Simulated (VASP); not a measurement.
## Si8BO16 (a cell with a defect): single point with PBE

The system is Si8BO16 (a cell with a defect).

```
CELL_PARAMETERS angstrom
0.00000 5.08139 7.09441
5.08139 0.00000 7.09441
5.08139 5.08139 0.00000
ATOMIC_POSITIONS crystal
Si 0.25126 0.27928 0.43538
Si 0.62075 0.77546 0.96886
Si 0.13130 0.66995 0.08041
Si 0.55426 0.17623 0.63930
Si 0.40157 0.84234 0.41720
Si 0.93343 0.32827 0.87905
Si 0.99565 0.00183 0.29640
Si 0.54556 0.47451 0.78659
O 0.12366 0.27698 0.67934
O 0.50438 0.75600 0.20248
O 0.49067 0.35738 0.72494
O 0.01095 0.84867 0.21417
O 0.45635 0.25036 0.44655
O 0.00929 0.79906 0.86546
O 0.16362 0.87472 0.47619
O 0.77366 0.30853 0.84699
O 0.99253 0.18887 0.11686
O 0.53314 0.66529 0.59211
O 0.33771 0.06960 0.37342
O 0.81463 0.57437 0.88244
O 0.36949 0.59271 0.97898
O 0.82988 0.02839 0.55035
O 0.12670 0.47816 0.25183
O 0.53568 0.99989 0.83005
B 0.00431 0.88876 0.66567
```

```yaml
Program: VASP 6.6.1
Task: single point
Functional: PBE
Potentials_or_basis: VASP PAW PBE potentials, release 64 (Si, O, B)
Cutoff: 520 eV
k_mesh: 1 × 1 × 1, shifted
Occupations: fermi-dirac, width 0.01 eV
Spin: no spin polarisation
```

```yaml
Largest_force: 0.117 eV/Å
```

Forces on the atoms (eV/Å):
```
Si  -0.047 -0.019  0.001
Si   0.037  0.016  0.004
Si   0.067 -0.094 -0.017
Si  -0.004  0.020  0.004
Si  -0.033 -0.018 -0.027
Si   0.015  0.047  0.015
Si   0.012  0.034 -0.037
Si  -0.018 -0.028  0.000
O   -0.011 -0.009  0.017
O    0.034 -0.016  0.006
O    0.011  0.009  0.027
O   -0.035 -0.001  0.003
O    0.001 -0.026 -0.007
O   -0.020  0.080 -0.036
O   -0.033 -0.031  0.048
O    0.005  0.012 -0.009
O   -0.011 -0.044  0.039
O    0.003  0.034 -0.033
O    0.026 -0.004  0.009
O   -0.043  0.008 -0.022
O   -0.028  0.003  0.017
O    0.005 -0.065  0.012
O    0.007  0.021 -0.005
O   -0.015 -0.004  0.022
B    0.075  0.075 -0.031
```

Levels at points of the mesh, in eV from the Fermi level:
```tsv
k point	band 62	band 63	band 64	band 65	band 66	band 67
(0.25, 0.25, 0.25)	-0.67	-0.53	-0.31	4.25	5.51	5.65
```

It took 4.4 min on 1 thread of Intel Xeon 8481C, with other jobs on the host, peak memory 0.6 GiB.

Caveat: the cell carries a net charge on a neutralising background, which shifts energy and pressure; the cell is charged against a uniform background, so pressure and absolute levels hang on convention.
